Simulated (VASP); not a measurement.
# SrTe (P1) in VASP: single point with PBEsol

Aim: the single point of SrTe with PBEsol.

Program: VASP 6.6.1. These are calculated values, not measurements. Logs are shortened: lines on timing, memory, paths and dates and some standing lists are left out, and cuts for length are marked.

## 1. The cell of the first run

The typed cell holds 2 atoms: a = 4.088 Å, b = 4.088 Å, c = 4.088 Å, α = 90.00°, β = 90.00°, γ = 90.00°.

## 2. Single point, PBEsol (one atom moved)

The input, INCAR:

```
ALGO = Normal ; EDIFF = 1E-7
ENCUT = 520 ; GGA = PS
ISIF = 2 ; ISMEAR = 0
LASPH = True ; LCHARG = False
LREAL = False ; LWAVE = False
NBANDS = 15 ; NELM = 100
PREC = Accurate ; SIGMA = 0.05
```

The input, KPOINTS:

```
k-points
0
Gamma
  10 10 10
```

The input, POSCAR:

```
SrTe
1.0
    4.0879160000      0.0000000000      0.0000000000
    0.0000000000      4.0879160000      0.0000000000
    0.0000000000      0.0000000000      4.0879160000
Sr Te
1 1
Direct
    0.0063748864     -0.0116318437      0.0175713004
    0.5000000000      0.5000000000      0.5000000000
```

Potentials or basis: VASP PAW PBE potentials, release 64 (Sr_sv, Te).

On the command line:

```sh
cat potpaw_PBE.64/Sr_sv/POTCAR potpaw_PBE.64/Te/POTCAR > POTCAR
mpirun -np 1 vasp_std > vasp.out
```

OUTCAR:

```text
EDIFF = 1E-7
   ENCUT = 520
   GGA = PS
   ISIF = 2
   ISMEAR = 0
   LASPH = True
   LREAL = False
   NELM = 100
   PREC = Accurate

 ion  position               nearest neighbor table
   1  0.006  0.988  0.018-   2 3.46   2 3.49   2 3.51   2 3.54   2 3.54   2 3.57   2 3.59   2 3.62

   2  0.500  0.500  0.500-   1 3.46   1 3.49   1 3.51   1 3.54   1 3.54   1 3.57   1 3.59   1 3.62

  LATTYP: Found a simple cubic cell.
 ALAT       =     4.0879160000

  Lattice vectors:

 A1 = (   4.0879160000,   0.0000000000,   0.0000000000)
 A2 = (   0.0000000000,   4.0879160000,   0.0000000000)
 A3 = (   0.0000000000,   0.0000000000,   4.0879160000)

Analysis of symmetry for initial positions (statically):
=====================================================================
 Subroutine PRICEL returns:
 Original cell was already a primitive cell.

 Routine SETGRP: Setting up the symmetry group for a
 simple cubic supercell.

 Subroutine GETGRP returns: Found  1 space group operations
 (whereof  1 operations were pure point group operations)
 out of a pool of 48 trial point group operations.

The static configuration has the point symmetry C_1 .

Analysis of symmetry for dynamics (positions and initial velocities):
=====================================================================
 Subroutine PRICEL returns:
 Original cell was already a primitive cell.

 Routine SETGRP: Setting up the symmetry group for a
 simple cubic supercell.

 Subroutine GETGRP returns: Found  1 space group operations
 (whereof  1 operations were pure point group operations)
 out of a pool of 48 trial point group operations.

The dynamic configuration has the point symmetry C_1 .

 Subroutine INISYM returns: Found  1 space group operations
 (whereof  1 operations are pure point group operations),
 and found     1 'primitive' translations

----------------------------------------------------------------------------------------

                                     Primitive cell

  volume of cell :      68.3134

  direct lattice vectors                    reciprocal lattice vectors
     4.087916000  0.000000000  0.000000000     0.244623422  0.000000000  0.000000000
     0.000000000  4.087916000  0.000000000     0.000000000  0.244623422  0.000000000
     0.000000000  0.000000000  4.087916000     0.000000000  0.000000000  0.244623422

  length of vectors
     4.087916000  4.087916000  4.087916000     0.244623422  0.244623422  0.244623422

  position of ions in fractional coordinates (direct lattice)
[... 90 lines left out ...]
   NELECT =      16.0000    total number of electrons
   NUPDOWN=      -1.0000    fix difference up-down
   EMIN   =  10.00;   EMAX   =-10.00  energy-range for DOS
   EFERMI =   0.00;   METHOD = LEGACY
   ISMEAR =     0;   SIGMA  =   0.05  broadening in eV -4-tet -1-fermi 0-gaus
   EFERMI_NEDOS =   21; number of points for ismear=-14 and -15
   IALGO  =     38    algorithm
   IMIX   =      4    mixing-type and parameters
     AMIX     =   0.40;   BMIX     =  1.00
     AMIX_MAG =   1.60;   BMIX_MAG =  1.00
  volume/ion in A,a.u.               =      34.16       230.50
  Fermi-wavevector in a.u.,A,eV,Ry     =   1.009128  1.906975 13.855344  1.018339
  Thomas-Fermi vector in A             =   2.142037
   LORBIT       =      0    0 simple, 1 ext, 2 COOP (PROOUT), +10 PAW based schemes
   GGA     = PS    functional components
   LHFCALC =     F    Hartree Fock is set to
   AEXX    =    0.0000 exact exchange contribution
   IVDW    =     0    specifies the selected vdW correction
   LEPSILON=     F    determine dielectric tensor
   LRPA    =     F    only Hartree local field effects (RPA)
 non-spin polarized calculation
 Gauss-broadening in eV      SIGMA  =   0.05
  energy-cutoff  :      520.00
  volume of cell :       68.31
 maximum number of plane-waves:      1863
   NGX = 15   NGY = 15   NGZ = 15

 number of electron      16.0000000 magnetization

 Free energy of the ion-electron system (eV)
  ---------------------------------------------------
  ext. energy  EPLUGINS =         0.00000000
  ---------------------------------------------------
  free energy    TOTEN  =        -8.39034015 eV

  energy without entropy =       -8.39034015  energy(sigma->0) =       -8.39034015

 E-fermi :   4.5888     XC(G=0):  -9.0861

 val. band max:        4.3896629103   @ k =   0.5000   0.5000   0.0000
 cond. band min:       4.7860301994   @ k =   0.5000   0.5000   0.0000
 fundamental gap:      0.3963672892
 Fermi energy:         4.5887774647

 k-point     1 :       0.0000    0.0000    0.0000
  band No.  band energies     occupation
      1     -31.5068      2.00000
      2     -13.4526      2.00000
      3     -13.4515      2.00000
      4     -13.4512      2.00000
      5      -6.6842      2.00000
      6       3.6515      2.00000
      7       3.6639      2.00000
      8       3.6714      2.00000
      9       5.2571      0.00000
     10       5.2792      0.00000
     11       5.9595      0.00000
     12       9.0281      0.00000
     13       9.0341      0.00000
     14       9.0360      0.00000
[... 401 lines left out ...]
      2     -13.5215      2.00000
      3     -13.4642      2.00000
      4     -13.4427      2.00000
      5      -6.4267      2.00000
      6       1.9116      2.00000
      7       3.0975      2.00000
      8       3.6050      2.00000
      9       5.7190      0.00000
     10       6.5068      0.00000
     11       7.5496      0.00000
     12       8.6919      0.00000
     13       9.4223      0.00000
     14       9.6044      0.00000
     15      11.4267      0.00000

 [... further k-points ...]

------------------------ aborting loop because EDIFF is reached ----------------------------------------

  FORCE on cell =-STRESS in cart. coord.  units (eV):
  Direction    XX          YY          ZZ          XY          YZ          ZX
  --------------------------------------------------------------------------------------
  -------------------------------------------------------------------------------------
  Total       -0.7283820     -0.7279052     -0.7269079     -0.0093458     -0.0255011      0.0140233
  in kB      -17.0829910    -17.0718089    -17.0484179     -0.2191908     -0.5980857      0.3288943
  external PRESSURE =     -17.0677393 kB  Pullay stress =       0.0000000 kB

 VOLUME and BASIS-vectors are now :
 -----------------------------------------------------------------------------
  energy-cutoff  :      520.00
  volume of cell :       68.31
      direct lattice vectors                 reciprocal lattice vectors
     4.087916000  0.000000000  0.000000000     0.244623422  0.000000000  0.000000000
     0.000000000  4.087916000  0.000000000     0.000000000  0.244623422  0.000000000
     0.000000000  0.000000000  4.087916000     0.000000000  0.000000000  0.244623422

 POSITION                                       TOTAL-FORCE (eV/Angst)
 -----------------------------------------------------------------------------------
      0.02606      4.04037      0.07183        -0.021702      0.039345     -0.058726
      2.04396      2.04396      2.04396         0.021702     -0.039345      0.058726
 -----------------------------------------------------------------------------------
    total drift:                                0.000005      0.000004     -0.000001

  FREE ENERGIE OF THE ION-ELECTRON SYSTEM (eV)
  ---------------------------------------------------
  free  energy   TOTEN  =        -8.3903401503 eV

  energy  without entropy=       -8.3903401502  energy(sigma->0) =       -8.39034015
```

OSZICAR:

```text
N       E                     dE             d eps       ncg     rms          rms(c)
DAV:   1     0.612244047422E+02    0.61224E+02   -0.69121E+03 15120   0.933E+02
DAV:   2    -0.492695616525E+01   -0.66151E+02   -0.61825E+02 19924   0.176E+02
DAV:   3    -0.843379691897E+01   -0.35068E+01   -0.34835E+01 24072   0.337E+01
DAV:   4    -0.853310265396E+01   -0.99306E-01   -0.99289E-01 18830   0.542E+00
DAV:   5    -0.853437458739E+01   -0.12719E-02   -0.12719E-02 22734   0.601E-01    0.132E+01
DAV:   6    -0.840854501555E+01    0.12583E+00   -0.99050E-02 18504   0.207E+00    0.799E+00
DAV:   7    -0.839241456269E+01    0.16130E-01   -0.13795E-01 19665   0.255E+00    0.120E+00
DAV:   8    -0.839022369241E+01    0.21909E-02   -0.31410E-02 15679   0.847E-01    0.537E-01
DAV:   9    -0.839024147379E+01   -0.17781E-04   -0.99548E-04 19761   0.246E-01    0.394E-01
DAV:  10    -0.839034495085E+01   -0.10348E-03   -0.12575E-04 16570   0.725E-02    0.673E-02
DAV:  11    -0.839034023890E+01    0.47119E-05   -0.29767E-05 20678   0.286E-02    0.427E-02
DAV:  12    -0.839034114308E+01   -0.90418E-06   -0.32485E-06 17927   0.837E-03    0.641E-02
DAV:  13    -0.839034067046E+01    0.47262E-06   -0.49201E-06 19572   0.119E-02    0.154E-02
DAV:  14    -0.839034014359E+01    0.52687E-06   -0.51497E-07 17633   0.410E-03    0.632E-03
DAV:  15    -0.839034015026E+01   -0.66684E-08   -0.53659E-09 10388   0.483E-04
   1 F= -.83903402E+01 E0= -.83903402E+01  d E =-.210466E-10
```

stdout:

```text
POSCAR found type information on POSCAR SrTe
 POSCAR found :  2 types and       2 ions
 scaLAPACK will be used
 -----------------------------------------------------------------------------
|                                                                             |
|                                                                             |
|     You enforced a specific xc type in the INCAR file but a different       |
|     I HOPE YOU KNOW WHAT YOU ARE DOING!                                     |
|                                                                             |
 -----------------------------------------------------------------------------

 LDA part: xc-table for (Slater+PW92), standard interpolation
 POSCAR, INCAR and KPOINTS ok, starting setup
 FFT: planning ... GRIDC
 FFT: planning ... GRID_SOFT
 FFT: planning ... GRID
 WAVECAR not read
 entering main loop
```

It took 4 min on 1 thread of AMD EPYC 9R45 (Zen 5), shared host; peak memory 0.59 GiB.

What came out:

```yaml
Free_energy: -8.3903 eV
Pressure: -1.7 GPa
Largest_force: 0.074 eV/Å
Band_gap_on_the_k_mesh: 0.40 eV
```

Forces in eV/Å, atoms in the order of the input:
```
Sr  -0.022  0.039 -0.059
Te   0.022 -0.039  0.059
```

Levels at points of the mesh, in eV from the valence-band top:
```
           k point  band 6  band 7  band 8  band 9  band 10  band 11
(0.00, 0.00, 0.00)   -0.74   -0.73   -0.72    0.87     0.89     1.57
(0.50, 0.00, 0.00)   -4.30   -0.95   -0.94    1.77     4.02     4.80
(0.00, 0.50, 0.00)   -4.30   -0.95   -0.94    1.77     4.02     4.82
(0.00, 0.00, 0.50)   -4.30   -0.95   -0.95    1.77     4.03     4.86
(0.50, 0.50, 0.00)   -2.98   -2.98    0.00    0.40     2.82     3.06
(0.00, 0.50, 0.50)   -2.98   -2.98    0.00    0.40     2.81     3.05
(0.50, 0.00, 0.50)   -2.98   -2.98    0.00    0.40     2.81     3.05
(0.50, 0.50, 0.50)   -3.27   -3.27   -3.27    3.26     3.26     3.27
```

Caveat: the cell differs from its parent crystal (one atom moved); semilocal functionals underestimate gaps, and a narrow one can read as zero; the PAW data sets were made with another functional, which shifts forces and pressure a little; spin-orbit coupling is left out, which moves the levels of the heavy elements. A k mesh can miss the band edges.
